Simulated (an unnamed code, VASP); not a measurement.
# One calculation of Ga3Sb, two programs

File INCAR:

```
PREC = Accurate ; ENCUT = 520
EDIFF = 1E-7 ; ISMEAR = 0
SIGMA = 0.15 ; LREAL = F
LASPH = T ; NELM = 80
ALGO = Fast ; ISIF = 2
LWAVE = F ; LCHARG = T
GGA = PE ; IVDW = 12
LELF = T ; LVHAR = T
NBANDS = 30
```

Contents of KPOINTS:

```
Automatic mesh
0
Gamma
  14 14 14
```

Contents of POSCAR:

```
Ga3Sb
1.0
   -2.4189076334      2.4189076334      3.7110880911
    2.4189076334     -2.4189076334      3.7110880911
    2.4189076334      2.4189076334     -3.7110880911
Ga Sb
3 1
Direct
    0.7500000000      0.2500000000      0.5000000000
    0.2500000000      0.7500000000      0.5000000000
    0.5000000000      0.5000000000      0.0000000000
    0.0000000000      0.0000000000      0.0000000000
```

Input for the unnamed code:

```yaml
crystal:
  lattice:
    - [-2.4189076334, 2.4189076334, 3.7110880911]
    - [2.4189076334, -2.4189076334, 3.7110880911]
    - [2.4189076334, 2.4189076334, -3.7110880911]
  atoms:
    - { symbol: Ga, position: [0.75, 0.25, 0.5] }
    - { symbol: Ga, position: [0.25, 0.75, 0.5] }
    - { symbol: Ga, position: [0.5, 0.5, 0.0] }
    - { symbol: Sb, position: [0.0, 0.0, 0.0] }
basis:
  ecutwfc: 420
kpoints:
  mp_grid: { grid: [14, 14, 14] }
hamiltonian:
  xc: pbe
  pseudopotentials: { kind: paw, paw: { folder: soft_1 } }
  dispersion: d3bj
scf:
  occupations: { method: gaussian, width: 0.15 }
output:
  forces: true
  stress: true
  eigenvalues: true
  write_density: true
  write_potential: true
  elf: true
  volumetric_format: npy
```

Alike in both runs: task single point; functional PBE; dispersion D3(BJ); k mesh 14 × 14 × 14; occupations gaussian, width 0.15 eV; no spin polarisation.

|  | VASP | unnamed code |
| --- | --- | --- |
| version | VASP 6.6.1 | unnamed code |
| potentials or method | VASP PAW PBE potentials, release 64 (Ga_d, Sb) | scalar-relativistic, plane waves, PAW |
| plane-wave cutoff (eV) | 520 | 420 |
| valence electrons in the cell | 44 | 54 |

|  | VASP | unnamed code | unnamed code less VASP |
| --- | --- | --- | --- |
| gap on the k mesh at the Fermi level (eV) | none | none | - |
| pressure (GPa) | -2.0 | -2.0 | -0.02 |
| traceless stress, the component that is largest in VASP (GPa) | 0.09 | 0.09 | -0.005 |

A gap of «none» marks a metal or a gap that the smearing closes. VASP's potentials hold 44 valence electrons a cell and the unnamed code's 54, so a difference there can come from the potentials and not from the codes.

Neither program's run includes spin-orbit coupling.

Cost of the runs:

|  | unnamed code | VASP |
| --- | --- | --- |
| wall time | 63 s | not given |
| run on | 2 threads | 1 core |
| processor | Arm Neoverse N1 | Intel Xeon 6975P-C (Granite Rapids) |
| launch command | `dft run input.yaml --threads 2 --pin off --max-ram 4096MiB --backend cpu --events-out ev --progress --plain --runs-dir out` | `mpirun -np 1 vasp_std > vasp.out` |

Each run was timed once on a host shared with other jobs, which can slow it. A run may also have computed things that aren't shown. The unnamed code was a development build. These times show the scale of the cost.
